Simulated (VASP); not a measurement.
# Te (P3_121) in VASP: a series of runs

Te is run at these levels: PBE; tasks: single point.

Everything below comes from runs of VASP 6.6.1. Logs are shortened: lines on timing, memory, paths and dates and some standing lists are left out, and cuts for length are marked.

### Step 1. The cell of the first run

It takes space group P3_121 (No. 152, trigonal). The conventional cell has a = 4.970 Å, b = 4.970 Å, c = 5.539 Å, α = 90.00°, β = 90.00°, γ = 120.00°. Te (site symmetry 2) has 2 Te at 2.64 Å within 3.5 Å.

### Step 2. Single point, PBE

INCAR reads:

```
ALGO = Normal ; EDIFF = 1E-6
ENCUT = 520 ; GGA = PE
ISIF = 2 ; ISMEAR = 0
LASPH = True ; LCHARG = False
LREAL = False ; LWAVE = False
NBANDS = 16 ; NELM = 80
PREC = Accurate ; SIGMA = 0.1
```

KPOINTS reads:

```
k-points
0
Gamma
  6 6 4
```

POSCAR reads:

```
Te
1.0
    4.9698460770      0.0000000000      0.0000000000
   -2.4849230385      4.3040129556      0.0000000000
    0.0000000000      0.0000000000      5.5386106213
Te
3
Direct
    0.2185979062      0.0000000000      0.3333333333
    0.0000000000      0.2185979062      0.6666666667
    0.7814020938      0.7814020938      0.0000000000
```

Potentials or basis: VASP PAW PBE potentials, release 64 (Te).

On the command line:

```sh
$ cat potpaw_PBE.64/Te/POTCAR > POTCAR
$ mpirun -np 1 vasp_std > vasp.out
```

OUTCAR:

```text
EDIFF = 1E-6
   ENCUT = 520
   GGA = PE
   ISIF = 2
   ISMEAR = 0
   LASPH = True
   LREAL = False
   NELM = 80
   PREC = Accurate

 ion  position               nearest neighbor table
   1  0.219  0.000  0.333-   3 2.64   2 2.64
   2  0.000  0.219  0.667-   3 2.64   1 2.64
   3  0.781  0.781  0.000-   1 2.64   2 2.64

  LATTYP: Found a hexagonal cell.
 ALAT       =     4.9698460770
 C/A-ratio  =     1.1144430905

  Lattice vectors:

 A1 = (   4.9698460770,   0.0000000000,   0.0000000000)
 A2 = (  -2.4849230385,   4.3040129556,   0.0000000000)
 A3 = (   0.0000000000,   0.0000000000,   5.5386106213)

Analysis of symmetry for initial positions (statically):
=====================================================================
 Subroutine PRICEL returns:
 Original cell was already a primitive cell.

 Routine SETGRP: Setting up the symmetry group for a
 hexagonal supercell.

 Subroutine GETGRP returns: Found  6 space group operations
 (whereof  2 operations were pure point group operations)
 out of a pool of 24 trial point group operations.

The static configuration has the point symmetry C_2 .
 The point group associated with its full space group is D_3 .

Analysis of symmetry for dynamics (positions and initial velocities):
=====================================================================
 Subroutine PRICEL returns:
 Original cell was already a primitive cell.

 Routine SETGRP: Setting up the symmetry group for a
 hexagonal supercell.

 Subroutine GETGRP returns: Found  6 space group operations
 (whereof  2 operations were pure point group operations)
 out of a pool of 24 trial point group operations.

The dynamic configuration has the point symmetry C_2 .
 The point group associated with its full space group is D_3 .

 Subroutine INISYM returns: Found  6 space group operations
 (whereof  2 operations are pure point group operations),
 and found     1 'primitive' translations

----------------------------------------------------------------------------------------

                                     Primitive cell

  volume of cell :     118.4724

  direct lattice vectors                    reciprocal lattice vectors
     4.969846077  0.000000000  0.000000000     0.201213475  0.116170654  0.000000000
    -2.484923038  4.304012956  0.000000000     0.000000000  0.232341308  0.000000000
     0.000000000  0.000000000  5.538610621     0.000000000  0.000000000  0.180550696

  length of vectors
     4.969846077  4.969846077  5.538610621     0.232341308  0.232341308  0.180550696

  position of ions in fractional coordinates (direct lattice)
     0.218597906  0.000000000  0.333333333
     0.000000000  0.218597906  0.666666667
     0.781402094  0.781402094  0.000000000

  ion indices of the primitive-cell ions
   primitive index   ion index
                 1           1
                 2           2
                 3           3

----------------------------------------------------------------------------------------

 KPOINTS: k-points

Automatic generation of k-mesh.
 Grid dimensions read from file:
 generate k-points for:    6    6    4

 Generating k-lattice:

  Cartesian coordinates                     Fractional coordinates (reciprocal lattice)
     0.033535579  0.019361776  0.000000000     0.166666667 -0.000000000  0.000000000
     0.000000000  0.038723551  0.000000000     0.000000000  0.166666667  0.000000000
     0.000000000  0.000000000  0.045137674     0.000000000  0.000000000  0.250000000

  Length of vectors
     0.038723551  0.038723551  0.045137674

  Shift w.r.t. Gamma in fractional coordinates (k-lattice)
     0.000000000  0.000000000  0.000000000

 Subroutine IBZKPT returns following result:
 ===========================================

 Found     24 irreducible k-points:

 Following reciprocal coordinates:
            Coordinates               Weight
  0.000000  0.000000  0.000000      1.000000
  0.166667  0.000000  0.000000      6.000000
  0.333333  0.000000  0.000000      6.000000
  0.500000  0.000000  0.000000      3.000000
  0.166667  0.166667  0.000000      6.000000
  0.333333  0.166667  0.000000     12.000000
[... 16 lines left out ...]
  0.333333  0.166667  0.500000     12.000000
  0.333333  0.333333  0.500000      2.000000
   k-points           NKPTS =     24   k-points in BZ     NKDIM =     24   number of bands    NBANDS=     16
   number of dos      NEDOS =    301   number of ions     NIONS =      3
   total plane-waves  NPLWV =  67200
   dimension x,y,z NGX =    40 NGY =   40 NGZ =   42
   dimension x,y,z NGXF=    80 NGYF=   80 NGZF=   84
   ions per type =               3
   NGX,Y,Z   is equivalent  to a cutoff of  13.38, 13.38, 12.61 a.u.
   NGXF,Y,Z  is equivalent  to a cutoff of  26.76, 26.76, 25.21 a.u.
 SYSTEM =  unknown system
   PREC   = accura    normal or accurate (medium, high low for compatibility)
   ISTART =      0    job   : 0-new  1-cont  2-samecut
   ICHARG =      2    charge: 1-file 2-atom 10-const
   ISPIN  =      1    spin polarized calculation?
   LNONCOLLINEAR =      F non collinear calculations
   LSORBIT =      F    spin-orbit coupling
   LASPH  =      T    aspherical Exc in radial PAW
   ENCUT  =  520.0 eV  38.22 Ry    6.18 a.u.   9.24  9.24 10.30*2*pi/ulx,y,z
   NELM   =     80;   NELMIN=  2; NELMDL= -5     # of ELM steps
   EDIFF  = 0.1E-05   stopping-criterion for ELM
   LREAL  =      F    real-space projection
   EDIFFG = 0.1E-04   stopping-criterion for IOM
   NSW    =      0    number of steps for IOM
   IBRION =     -1    ionic relax: 0-MD 1-quasi-New 2-CG
   NFREE  =      0    steps in history (QN), initial steepest desc. (CG)
   ISIF   =      2    stress and relaxation
   ISYM   =      2    0-nonsym 1-usesym 2-fastsym
   POTIM  = 0.5000    time-step for ionic-motion
   TEBEG  =    0.0;   TEEND  =   0.0 temperature during run
   PSTRESS=    0.0 pullay stress
   NELECT =      18.0000    total number of electrons
   NUPDOWN=      -1.0000    fix difference up-down
   EMIN   =  10.00;   EMAX   =-10.00  energy-range for DOS
   EFERMI =   0.00;   METHOD = LEGACY
   ISMEAR =     0;   SIGMA  =   0.10  broadening in eV -4-tet -1-fermi 0-gaus
   EFERMI_NEDOS =   21; number of points for ismear=-14 and -15
   IALGO  =     38    algorithm
   IMIX   =      4    mixing-type and parameters
     AMIX     =   0.40;   BMIX     =  1.00
     AMIX_MAG =   1.60;   BMIX_MAG =  1.00
  volume/ion in A,a.u.               =      39.49       266.50
  Fermi-wavevector in a.u.,A,eV,Ry     =   0.873561  1.650791 10.382725  0.763109
  Thomas-Fermi vector in A             =   1.992969
   LORBIT       =      0    0 simple, 1 ext, 2 COOP (PROOUT), +10 PAW based schemes
   GGA     = PE    functional components
   LHFCALC =     F    Hartree Fock is set to
   AEXX    =    0.0000 exact exchange contribution
   IVDW    =     0    specifies the selected vdW correction
   LEPSILON=     F    determine dielectric tensor
   LRPA    =     F    only Hartree local field effects (RPA)
 non-spin polarized calculation
 Gauss-broadening in eV      SIGMA  =   0.10
  energy-cutoff  :      520.00
  volume of cell :      118.47
 maximum number of plane-waves:      3206
 NGX is ok and might be reduce to    40
   NGX = 19   NGY = 19   NGZ = 21

 number of electron      18.0000000 magnetization

 Free energy of the ion-electron system (eV)
  ---------------------------------------------------
  ext. energy  EPLUGINS =         0.00000000
  ---------------------------------------------------
  free energy    TOTEN  =        -8.93436899 eV

  energy without entropy =       -8.93436899  energy(sigma->0) =       -8.93436899

 E-fermi :   4.7636     XC(G=0):  -8.2117

 val. band max:        4.3063783897   @ k =   0.5000   0.0000   0.5000
 cond. band min:       5.2313804535   @ k =   0.3333   0.3333   0.5000
 fundamental gap:      0.9250020637
 Fermi energy:         4.7635651719

 k-point     1 :       0.0000    0.0000    0.0000
  band No.  band energies     occupation
      1      -9.4984      2.00000
      2      -5.7961      2.00000
      3      -5.7961      2.00000
      4       0.8119      2.00000
      5       0.8119      2.00000
      6       0.9342      2.00000
[... 8 lines left out ...]
     15       9.3554      0.00000
     16      10.8649      0.00000

 k-point     2 :       0.1667    0.0000    0.0000
  band No.  band energies     occupation
      1      -9.4267      2.00000
      2      -5.8708      2.00000
      3      -5.7866      2.00000
      4       0.2441      2.00000
      5       0.5635      2.00000
      6       1.1197      2.00000
[... 8 lines left out ...]
     15      10.1262      0.00000
     16      10.8590      0.00000

 k-point     3 :       0.3333    0.0000    0.0000
  band No.  band energies     occupation
      1      -9.2686      2.00000
      2      -6.0501      2.00000
      3      -5.7668      2.00000
      4      -0.1985      2.00000
      5       0.2435      2.00000
      6       1.1291      2.00000
[... 8 lines left out ...]
     15      10.9018      0.00000
     16      11.7719      0.00000

 k-point     4 :       0.5000    0.0000    0.0000
  band No.  band energies     occupation
      1      -9.1802      2.00000
      2      -6.1564      2.00000
      3      -5.7567      2.00000
      4      -0.3111      2.00000
      5       0.1129      2.00000
      6       1.2376      2.00000
[... 8 lines left out ...]
     15      11.6816      0.00000
     16      11.7332      0.00000
[... 324 lines left out ...]
 k-point    22 :       0.1667    0.1667    0.5000
  band No.  band energies     occupation
      1      -8.3410      2.00000
      2      -8.2981      2.00000
      3      -4.2045      2.00000
      4      -0.6112      2.00000
      5       0.5182      2.00000
      6       0.5817      2.00000
[... 8 lines left out ...]
     15      10.9271      0.00000
     16      11.1730      0.00000

 k-point    23 :       0.3333    0.1667    0.5000
  band No.  band energies     occupation
      1      -8.2522      2.00000
      2      -8.1880      2.00000
      3      -4.5067      2.00000
      4      -0.8604      2.00000
      5       0.1525      2.00000
      6       0.2608      2.00000
[... 8 lines left out ...]
     15      10.9901      0.00000
     16      11.7884      0.00000

 k-point    24 :       0.3333    0.3333    0.5000
  band No.  band energies     occupation
      1      -8.1861      2.00000
      2      -8.1861      2.00000
      3      -4.5903      2.00000
      4      -0.8617      2.00000
      5      -0.0360      2.00000
      6      -0.0360      2.00000
[... 8 lines left out ...]
     15      11.1415      0.00000
     16      11.1415      0.00000

------------------------ aborting loop because EDIFF is reached ----------------------------------------

  FORCE on cell =-STRESS in cart. coord.  units (eV):
  Direction    XX          YY          ZZ          XY          YZ          ZX
  --------------------------------------------------------------------------------------
  -------------------------------------------------------------------------------------
  Total        3.4209224      3.4209224      6.5822523      0.0000000      0.0000000      0.0000000
  in kB       46.2632845     46.2632845     89.0159359      0.0000000      0.0000000      0.0000000
  external PRESSURE =      60.5141683 kB  Pullay stress =       0.0000000 kB

 VOLUME and BASIS-vectors are now :
 -----------------------------------------------------------------------------
  energy-cutoff  :      520.00
  volume of cell :      118.47
      direct lattice vectors                 reciprocal lattice vectors
     4.969846077  0.000000000  0.000000000     0.201213475  0.116170654  0.000000000
    -2.484923038  4.304012956  0.000000000     0.000000000  0.232341308  0.000000000
     0.000000000  0.000000000  5.538610621     0.000000000  0.000000000  0.180550696

 POSITION                                       TOTAL-FORCE (eV/Angst)
 -----------------------------------------------------------------------------------
      1.08640      0.00000      1.84620         2.051471     -0.000000      0.000000
     -0.54320      0.94085      3.69241        -1.025736      1.776626     -0.000000
      1.94172      3.36316      0.00000        -1.025736     -1.776626     -0.000000
 -----------------------------------------------------------------------------------
    total drift:                               -0.000000     -0.000000      0.000000

  FREE ENERGIE OF THE ION-ELECTRON SYSTEM (eV)
  ---------------------------------------------------
  free  energy   TOTEN  =        -8.9343689930 eV

  energy  without entropy=       -8.9343689930  energy(sigma->0) =       -8.93436899
```

Run time: 42 s. Hardware: 1 thread of AMD EPYC 7R43 (Zen 3), shared host; peak memory 0.21 GiB.

What came out:

* Free energy: -8.9344 eV
* Pressure: 6.1 GPa
* Largest force: 2.051 eV/Å
* Band gap on the k mesh: 0.93 eV, indirect (least direct gap 1.18 eV)

Forces on the atoms (eV/Å):
```
Te   2.051  0.000  0.000
Te  -1.026  1.777  0.000
Te  -1.026 -1.777  0.000
```

Levels at points of the mesh, in eV from the valence-band top:
| k point | band 6 | band 7 | band 8 | band 9 | band 10 | band 11 | band 12 | band 13 |
| --- | --- | --- | --- | --- | --- | --- | --- | --- |
| (0.00, 0.00, 0.00) | -3.37 | -2.01 | -2.01 | -0.50 | 1.72 | 1.72 | 1.92 | 4.88 |
| (0.50, 0.00, 0.00) | -3.07 | -2.54 | -1.75 | -1.01 | 1.75 | 2.17 | 3.77 | 4.24 |
| (0.00, 0.00, 0.50) | -3.13 | -1.49 | -1.49 | -1.13 | 1.07 | 1.11 | 1.11 | 4.74 |
| (0.50, 0.00, 0.50) | -3.81 | -1.68 | -1.27 | 0.00 | 1.40 | 2.30 | 2.70 | 5.04 |

Caveat: spin-orbit coupling is left out, which moves the levels of the heavy elements; forces of over 1 eV/Å act on the atoms, so gaps and moduli don't describe the material at rest. A k mesh can miss the band edges.

### Step 3. Single point, PBE

This run uses another cell than the first one, of 35.32 Å³/atom, 0.894 times its volume.

INCAR reads:

```
SYSTEM = Te
PREC = Accurate
ENCUT = 520
EDIFF = 1E-6
ISMEAR = 0
SIGMA = 0.01
LREAL = .FALSE.
LASPH = .TRUE.
NELM = 100
ALGO = Normal
ISIF = 2
LWAVE = .FALSE.
LCHARG = .FALSE.
GGA = PE
NBANDS = 16
```

KPOINTS reads:

```
Automatic mesh
0
G
  12 12 6
  0 0 0
```

POSCAR reads:

```
Te
1.0
    4.5346744663      0.0000000000      0.0000000000
   -2.2673372331      3.9271432857      0.0000000000
    0.0000000000      0.0000000000      5.9496740511
Te
3
Direct
    0.2670063169      0.0000000000      0.3333333333
    0.0000000000      0.2670063169      0.6666666667
    0.7329936831      0.7329936831      0.0000000000
```

Potentials or basis: VASP PAW PBE potentials, release 64 (Te).

On the command line:

```sh
$ cat potpaw_PBE.64/Te/POTCAR > POTCAR
$ mpirun -np 1 vasp_std > vasp.out
```

Wall time 2.3 min (1 thread of AMD EPYC 7R43 (Zen 3), shared host); peak memory 0.28 GiB.

The run converged. Its results:

* Free energy: -9.4316 eV
* Pressure: -0.1 GPa
* Largest force: 0.012 eV/Å
* Band gap on the k mesh: 0.24 eV, direct

Forces in eV/Å, atoms in the order of the input:
```
Te   0.012  0.000  0.000
Te  -0.006  0.011  0.000
Te  -0.006 -0.011  0.000
```

Levels at points of the mesh, in eV from the valence-band top:
| k point | band 7 | band 8 | band 9 | band 10 | band 11 | band 12 |
| --- | --- | --- | --- | --- | --- | --- |
| (0.00, 0.00, 0.00) | -1.60 | -1.60 | -0.77 | 1.01 | 1.01 | 1.55 |
| (0.50, 0.00, 0.00) | -3.27 | -0.99 | -0.78 | 0.89 | 0.96 | 3.14 |
| (0.00, 0.00, 0.50) | -1.25 | -1.01 | -1.01 | 0.50 | 0.50 | 0.53 |
| (0.50, 0.00, 0.50) | -2.30 | -1.95 | -0.14 | 0.84 | 1.94 | 2.48 |

Caveat: spin-orbit coupling is left out, which moves the levels of the heavy elements.
